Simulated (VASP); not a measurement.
# CoSi (P2_13) in VASP: notebook

CoSi is run at these levels: LDA; tasks: single point.

Everything below comes from runs of VASP 6.6.1. Logs are shortened: lines on timing, memory, paths and dates and some standing lists are left out, and cuts for length are marked.

## (1) The cell of the first run

It takes space group P2_13 (No. 198, cubic). Conventional cell: a = 4.438 Å, b = 4.438 Å, c = 4.438 Å, α = 90.00°, β = 90.00°, γ = 90.00°. Co (site symmetry 3) has 7 Si at 2.28 to 2.47 Å and 6 Co at 2.72 Å within 3.0 Å. Within 3.0 Å of Si (site symmetry 3) lie 7 Co at 2.28 to 2.47 Å and 6 Si at 2.75 Å.

## (2) Single point, LDA, collinear spin, ferromagnetic start

Contents of INCAR:

```
PREC = Accurate
ENCUT = 600
EDIFF = 1E-6
ISMEAR = -1
SIGMA = 0.003
LREAL = False
LASPH = True
NELM = 200
ALGO = Normal
ISIF = 2
LWAVE = False
LCHARG = False
ISPIN = 2
MAGMOM = 3 3 3 3 0 0 0 0
LORBIT = 11
LMAXMIX = 4
NBANDS = 40
GGA_COMPAT = False
```

Contents of KPOINTS:

```
Automatic mesh
0
Gamma
  5 5 5
```

Contents of POSCAR:

```
CoSi
1.0
    4.4380000000      0.0000000000      0.0000000000
    0.0000000000      4.4380000000      0.0000000000
    0.0000000000      0.0000000000      4.4380000000
Co Si
4 4
Direct
    0.1400000000      0.1400000000      0.1400000000
    0.3600000000      0.8600000000      0.6400000000
    0.6400000000      0.3600000000      0.8600000000
    0.8600000000      0.6400000000      0.3600000000
    0.8430000000      0.8430000000      0.8430000000
    0.6570000000      0.1570000000      0.3430000000
    0.3430000000      0.6570000000      0.1570000000
    0.1570000000      0.3430000000      0.6570000000
```

Potentials or basis: VASP PAW LDA potentials, release 64 (Co, Si).

The run is started by

```sh
> cat potpaw_LDA.64/Co/POTCAR potpaw_LDA.64/Si/POTCAR > POTCAR
> mpirun -np 1 vasp_std > vasp.out
```

OUTCAR:

```text
PREC = Accurate
   ENCUT = 600
   EDIFF = 1E-6
   ISMEAR = -1
   LREAL = False
   LASPH = True
   NELM = 200
   ISIF = 2
   ISPIN = 2
   LORBIT = 11

 ion  position               nearest neighbor table
   1  0.140  0.140  0.140-   5 2.28   6 2.33   7 2.33   8 2.33   7 2.47   8 2.47   6 2.47   2 2.72
                             4 2.72   2 2.72   4 2.72   3 2.72   3 2.72
   2  0.360  0.860  0.640-   6 2.28   5 2.33   7 2.33   8 2.33   7 2.47   8 2.47   5 2.47   1 2.72
                             3 2.72   1 2.72   3 2.72   4 2.72   4 2.72
   3  0.640  0.360  0.860-   7 2.28   6 2.33   5 2.33   8 2.33   8 2.47   6 2.47   5 2.47   4 2.72
                             2 2.72   2 2.72   4 2.72   1 2.72   1 2.72
   4  0.860  0.640  0.360-   8 2.28   6 2.33   7 2.33   5 2.33   6 2.47   5 2.47   7 2.47   3 2.72
                             1 2.72   1 2.72   3 2.72   2 2.72   2 2.72
   5  0.843  0.843  0.843-   1 2.28   2 2.33   3 2.33   4 2.33   3 2.47   4 2.47   2 2.47   6 2.75
                             7 2.75   8 2.75   6 2.75   8 2.75   7 2.75
   6  0.657  0.157  0.343-   2 2.28   1 2.33   3 2.33   4 2.33   3 2.47   4 2.47   1 2.47   8 2.75
                             5 2.75   5 2.75   7 2.75   7 2.75   8 2.75
   7  0.343  0.657  0.157-   3 2.28   2 2.33   1 2.33   4 2.33   4 2.47   2 2.47   1 2.47   8 2.75
                             5 2.75   8 2.75   6 2.75   6 2.75   5 2.75
   8  0.157  0.343  0.657-   4 2.28   2 2.33   3 2.33   1 2.33   2 2.47   1 2.47   3 2.47   7 2.75
                             5 2.75   7 2.75   5 2.75   6 2.75   6 2.75

  LATTYP: Found a simple cubic cell.
 ALAT       =     4.4380000000

  Lattice vectors:

 A1 = (   4.4380000000,   0.0000000000,   0.0000000000)
 A2 = (   0.0000000000,   4.4380000000,   0.0000000000)
 A3 = (   0.0000000000,   0.0000000000,   4.4380000000)

Analysis of symmetry for initial positions (statically):
=====================================================================
 Subroutine PRICEL returns:
 Original cell was already a primitive cell.

 Routine SETGRP: Setting up the symmetry group for a
 simple cubic supercell.

 Subroutine GETGRP returns: Found 12 space group operations
 (whereof  3 operations were pure point group operations)
 out of a pool of 48 trial point group operations.

The static configuration has the point symmetry C_3 .
 The point group associated with its full space group is T   .

Analysis of symmetry for dynamics (positions and initial velocities):
=====================================================================
 Subroutine PRICEL returns:
 Original cell was already a primitive cell.

 Routine SETGRP: Setting up the symmetry group for a
 simple cubic supercell.

 Subroutine GETGRP returns: Found 12 space group operations
 (whereof  3 operations were pure point group operations)
 out of a pool of 48 trial point group operations.

The dynamic configuration has the point symmetry C_3 .
 The point group associated with its full space group is T   .

Analysis of structural, dynamic, and magnetic symmetry:
=====================================================================
 Subroutine PRICEL returns:
 Original cell was already a primitive cell.

 Routine SETGRP: Setting up the symmetry group for a
 simple cubic supercell.

 Subroutine GETGRP returns: Found 12 space group operations
 (whereof  3 operations were pure point group operations)
 out of a pool of 48 trial point group operations.

The overall configuration has the point symmetry C_3 .
 The point group associated with its full space group is T   .

 Subroutine INISYM returns: Found 12 space group operations
 (whereof  3 operations are pure point group operations),
 and found     1 'primitive' translations

----------------------------------------------------------------------------------------

                                     Primitive cell

  volume of cell :      87.4102

  direct lattice vectors                    reciprocal lattice vectors
     4.438000000  0.000000000  0.000000000     0.225326724  0.000000000  0.000000000
     0.000000000  4.438000000  0.000000000     0.000000000  0.225326724  0.000000000
     0.000000000  0.000000000  4.438000000     0.000000000  0.000000000  0.225326724

  length of vectors
     4.438000000  4.438000000  4.438000000     0.225326724  0.225326724  0.225326724

  position of ions in fractional coordinates (direct lattice)
     0.140000000  0.140000000  0.140000000
     0.360000000  0.860000000  0.640000000
     0.640000000  0.360000000  0.860000000
     0.860000000  0.640000000  0.360000000
     0.843000000  0.843000000  0.843000000
     0.657000000  0.157000000  0.343000000
     0.343000000  0.657000000  0.157000000
     0.157000000  0.343000000  0.657000000

  ion indices of the primitive-cell ions
   primitive index   ion index
                 1           1
                 2           2
                 3           3
                 4           4
                 5           5
                 6           6
                 7           7
                 8           8

----------------------------------------------------------------------------------------

 KPOINTS: Automatic mesh

Automatic generation of k-mesh.
 Grid dimensions read from file:
 generate k-points for:    5    5    5

 Generating k-lattice:

  Cartesian coordinates                     Fractional coordinates (reciprocal lattice)
     0.045065345  0.000000000  0.000000000     0.200000000  0.000000000  0.000000000
     0.000000000  0.045065345  0.000000000     0.000000000  0.200000000  0.000000000
     0.000000000  0.000000000  0.045065345     0.000000000  0.000000000  0.200000000

  Length of vectors
     0.045065345  0.045065345  0.045065345

  Shift w.r.t. Gamma in fractional coordinates (k-lattice)
     0.000000000  0.000000000  0.000000000

 Subroutine IBZKPT returns following result:
 ===========================================

 Found     11 irreducible k-points:

 Following reciprocal coordinates:
            Coordinates               Weight
  0.000000  0.000000  0.000000      1.000000
  0.200000  0.000000  0.000000      6.000000
  0.400000  0.000000  0.000000      6.000000
  0.200000  0.200000  0.000000     12.000000
  0.400000  0.200000  0.000000     12.000000
 -0.200000  0.400000  0.000000     12.000000
  0.400000  0.400000  0.000000     12.000000
  0.200000  0.200000  0.200000      8.000000
  0.400000  0.200000  0.200000     24.000000
  0.400000  0.400000  0.200000     24.000000
  0.400000  0.400000  0.400000      8.000000
   k-points           NKPTS =     11   k-points in BZ     NKDIM =     11   number of bands    NBANDS=     40
   number of dos      NEDOS =    301   number of ions     NIONS =      8
   total plane-waves  NPLWV =  46656
   dimension x,y,z NGX =    36 NGY =   36 NGZ =   36
   dimension x,y,z NGXF=    72 NGYF=   72 NGZF=   72
   ions per type =               4   4
   NGX,Y,Z   is equivalent  to a cutoff of  13.49, 13.49, 13.49 a.u.
   NGXF,Y,Z  is equivalent  to a cutoff of  26.97, 26.97, 26.97 a.u.
 SYSTEM =  unknown system
   PREC   = accura    normal or accurate (medium, high low for compatibility)
   ISTART =      0    job   : 0-new  1-cont  2-samecut
   ICHARG =      2    charge: 1-file 2-atom 10-const
   ISPIN  =      2    spin polarized calculation?
   LNONCOLLINEAR =      F non collinear calculations
   LSORBIT =      F    spin-orbit coupling
   LASPH  =      T    aspherical Exc in radial PAW
   ENCUT  =  600.0 eV  44.10 Ry    6.64 a.u.   8.86  8.86  8.86*2*pi/ulx,y,z
   NELM   =    200;   NELMIN=  2; NELMDL= -5     # of ELM steps
   EDIFF  = 0.1E-05   stopping-criterion for ELM
   LREAL  =      F    real-space projection
   EDIFFG = 0.1E-04   stopping-criterion for IOM
   NSW    =      0    number of steps for IOM
   IBRION =     -1    ionic relax: 0-MD 1-quasi-New 2-CG
   NFREE  =      0    steps in history (QN), initial steepest desc. (CG)
   ISIF   =      2    stress and relaxation
   ISYM   =      2    0-nonsym 1-usesym 2-fastsym
   POTIM  = 0.5000    time-step for ionic-motion
   TEBEG  =    0.0;   TEEND  =   0.0 temperature during run
   PSTRESS=    0.0 pullay stress
   NELECT =      52.0000    total number of electrons
   NUPDOWN=      -1.0000    fix difference up-down
   EMIN   =  10.00;   EMAX   =-10.00  energy-range for DOS
   EFERMI =   0.00;   METHOD = LEGACY
   ISMEAR =    -1;   SIGMA  =   0.00  broadening in eV -4-tet -1-fermi 0-gaus
   EFERMI_NEDOS =   21; number of points for ismear=-14 and -15
   IALGO  =     38    algorithm
   IMIX   =      4    mixing-type and parameters
     AMIX     =   0.40;   BMIX     =  1.00
     AMIX_MAG =   1.60;   BMIX_MAG =  1.00
  volume/ion in A,a.u.               =      10.93        73.73
  Fermi-wavevector in a.u.,A,eV,Ry     =   1.376856  2.601881 25.793021  1.895734
  Thomas-Fermi vector in A             =   2.502063
   LORBIT       =     11    0 simple, 1 ext, 2 COOP (PROOUT), +10 PAW based schemes
   GGA     = CA    functional components
   LHFCALC =     F    Hartree Fock is set to
   AEXX    =    0.0000 exact exchange contribution
   IVDW    =     0    specifies the selected vdW correction
   LEPSILON=     F    determine dielectric tensor
   LRPA    =     F    only Hartree local field effects (RPA)
 spin polarized calculation
  energy-cutoff  :      600.00
  volume of cell :       87.41
 maximum number of plane-waves:      2945
   NGX = 17   NGY = 17   NGZ = 17

 number of electron      51.9999992 magnetization       0.0025927

 number of electron      51.9999992 magnetization      -0.0013794

 Free energy of the ion-electron system (eV)
  ---------------------------------------------------
  ext. energy  EPLUGINS =         0.00000000
  ---------------------------------------------------
  free energy    TOTEN  =       -62.42078211 eV

  energy without entropy =      -62.42069053  energy(sigma->0) =      -62.42073632

 E-fermi :  11.8935     XC(G=0): -13.0276

 val. band max:       11.8916646245   @ k =   0.0000   0.0000   0.0000
 cond. band min:      11.9564107307   @ k =   0.4000   0.4000   0.4000
 fundamental gap:      0.0647461062
 Fermi energy:        11.8935295510

 spin component 1

 k-point     1 :       0.0000    0.0000    0.0000
  band No.  band energies     occupation
      1      -1.6619      1.00000
      2       3.7967      1.00000
      3       3.7967      1.00000
      4       3.7967      1.00000
      5       6.4924      1.00000
      6       6.4924      1.00000
[... 30 lines left out ...]
     37      17.9936      0.00000
     38      17.9936      0.00000
[... 408 lines left out ...]
     37      18.3040      0.00000
     38      18.8811      0.00000
 Fermi energy:        11.8935295510

 spin component 2

 k-point     1 :       0.0000    0.0000    0.0000
  band No.  band energies     occupation
      1      -1.6619      1.00000
      2       3.7966      1.00000
      3       3.7966      1.00000
      4       3.7966      1.00000
      5       6.4923      1.00000
      6       6.4923      1.00000
[... 30 lines left out ...]
     37      17.9935      0.00000
     38      17.9935      0.00000
[... 408 lines left out ...]
     37      18.3039      0.00000
     38      18.8810      0.00000
 [bands above 38 left out]

------------------------ aborting loop because EDIFF is reached ----------------------------------------

  FORCE on cell =-STRESS in cart. coord.  units (eV):
  Direction    XX          YY          ZZ          XY          YZ          ZX
  --------------------------------------------------------------------------------------
  -------------------------------------------------------------------------------------
  Total       -6.8109334     -6.8109334     -6.8109334     -0.0000000     -0.0000000      0.0000000
  in kB     -124.8404496   -124.8404496   -124.8404496     -0.0000000     -0.0000000      0.0000000
  external PRESSURE =    -124.8404496 kB  Pullay stress =       0.0000000 kB

 VOLUME and BASIS-vectors are now :
 -----------------------------------------------------------------------------
  energy-cutoff  :      600.00
  volume of cell :       87.41
      direct lattice vectors                 reciprocal lattice vectors
     4.438000000  0.000000000  0.000000000     0.225326724  0.000000000  0.000000000
     0.000000000  4.438000000  0.000000000     0.000000000  0.225326724  0.000000000
     0.000000000  0.000000000  4.438000000     0.000000000  0.000000000  0.225326724

 POSITION                                       TOTAL-FORCE (eV/Angst)
 -----------------------------------------------------------------------------------
      0.62132      0.62132      0.62132         0.095008      0.095008      0.095008
      1.59768      3.81668      2.84032        -0.095008     -0.095008      0.095008
      2.84032      1.59768      3.81668         0.095008     -0.095008     -0.095008
      3.81668      2.84032      1.59768        -0.095008      0.095008     -0.095008
      3.74123      3.74123      3.74123        -0.067529     -0.067529     -0.067529
      2.91577      0.69677      1.52223         0.067529      0.067529     -0.067529
      1.52223      2.91577      0.69677        -0.067529      0.067529      0.067529
      0.69677      1.52223      2.91577         0.067529     -0.067529      0.067529
 -----------------------------------------------------------------------------------
    total drift:                               -0.000000     -0.000000      0.000000

  FREE ENERGIE OF THE ION-ELECTRON SYSTEM (eV)
  ---------------------------------------------------
  free  energy   TOTEN  =       -62.4207821085 eV

  energy  without entropy=      -62.4206905342  energy(sigma->0) =      -62.42073632

 total charge

# of ion       s       p       d       tot
------------------------------------------
    1        0.436   0.613   7.588   8.637
    2        0.436   0.613   7.588   8.637
    3        0.436   0.613   7.588   8.637
    4        0.436   0.613   7.588   8.637
    5        0.734   0.886   0.000   1.620
    6        0.734   0.886   0.000   1.620
    7        0.734   0.886   0.000   1.620
    8        0.734   0.886   0.000   1.620
--------------------------------------------------
tot          4.680   5.998  30.351  41.030

 magnetization (x)

# of ion       s       p       d       tot
------------------------------------------
    1        0.000   0.000  -0.000  -0.000
    2        0.000   0.000  -0.000  -0.000
    3        0.000   0.000  -0.000  -0.000
    4        0.000   0.000  -0.000  -0.000
    5        0.000   0.000   0.000   0.000
    6        0.000   0.000   0.000   0.000
    7        0.000   0.000   0.000   0.000
    8        0.000   0.000   0.000   0.000
--------------------------------------------------
tot          0.000   0.000  -0.001  -0.001
```

Run time: 2.3 min. Hardware: 1 thread of Intel Xeon 8259CL, shared host; peak memory 0.22 GiB.

What came out:

| Item | Value |
| --- | --- |
| Free energy | -62.4208 eV |
| Pressure | -12.5 GPa |
| Largest force | 0.165 eV/Å |
| Band gap on the k mesh | zero (filled and empty bands touch) |
| Net moment | 0.00 μB per cell |
| Valence electrons inside the program's atomic spheres | Co 8.64; Si 1.62 |

Forces on the atoms (eV/Å):
```
Co   0.095  0.095  0.095
Co  -0.095 -0.095  0.095
Co   0.095 -0.095 -0.095
Co  -0.095  0.095 -0.095
Si  -0.068 -0.068 -0.068
Si   0.068  0.068 -0.068
Si  -0.068  0.068  0.068
Si   0.068 -0.068  0.068
```

Levels at points of the mesh, in eV from the Fermi level:
Spin up:
| k point | band 23 | band 24 | band 25 | band 26 | band 27 | band 28 | band 29 | band 30 |
| --- | --- | --- | --- | --- | --- | --- | --- | --- |
| (0.00, 0.00, 0.00) | -0.76 | -0.76 | 0.00 | 0.00 | 0.00 | 2.48 | 2.48 | 2.48 |
Spin down:
```csv
k point,band 23,band 24,band 25,band 26,band 27,band 28,band 29,band 30
"(0.00, 0.00, 0.00)",-0.76,-0.76,0.00,0.00,0.00,2.48,2.48,2.48
```

Caveat: the cell stands under tension; the moments typed at the start vanished in this run.

(Continued in part 2 of 2.)

The gap in the log of VASP goes by the Fermi energy; the results here count the filled bands.